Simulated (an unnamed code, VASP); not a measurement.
# KI2 in VASP and in the unnamed code

```
CELL_PARAMETERS angstrom
5.91296 0.00000 0.00000
-2.95648 5.12078 0.00000
0.00000 0.00000 4.54933
ATOMIC_POSITIONS crystal
K 0.00000 0.00000 0.00000
I 0.33333 0.66667 0.50000
I 0.66667 0.33333 0.50000
```

Alike in both runs: functional PBE; k mesh 12 × 12 × 10; occupations gaussian, width 0.1 eV; no spin polarisation.

The unnamed code relaxed the structure, and its values are those at the end. VASP's run is a single point on that final structure, the one shown.

|  | VASP | unnamed code |
| --- | --- | --- |
| version | VASP 6.6.1 | unnamed code |
| potentials or method | VASP PAW PBE potentials, release 64 (K_sv, I) | scalar-relativistic, plane waves, PAW |
| plane-wave cutoff (eV) | 520 | 420 |
| valence electrons in the cell | 23 | 43 |

```csv
,VASP,unnamed code,unnamed code less VASP
gap on the k mesh at the Fermi level (eV),none,none,-
pressure (GPa),0.0,0.0,0.00
```

A gap of «none» marks a metal or a gap that the smearing closes. VASP's potentials hold 23 valence electrons a cell and the unnamed code's 43, so a difference there can come from the potentials and not from the codes.

Spin-orbit coupling is off throughout.

Time and hardware:

|  | VASP | unnamed code |
| --- | --- | --- |
| wall time | not given | 83 s |
| run on | 1 core | 1 thread |
| processor | virtual AMD Turin | Arm Neoverse V2 |
| launch command | `mpirun -np 1 vasp_std > vasp.out` | `dft run input.yaml --threads 1 --pin off --max-ram 2560MiB --backend cpu --events-out ev --progress --plain --runs-dir out` |

Each run was timed once on a host shared with other jobs, which can slow it. The unnamed code's time covers its whole relaxation, of 4 steps. The unnamed code was a development build. These times show the scale of the cost.
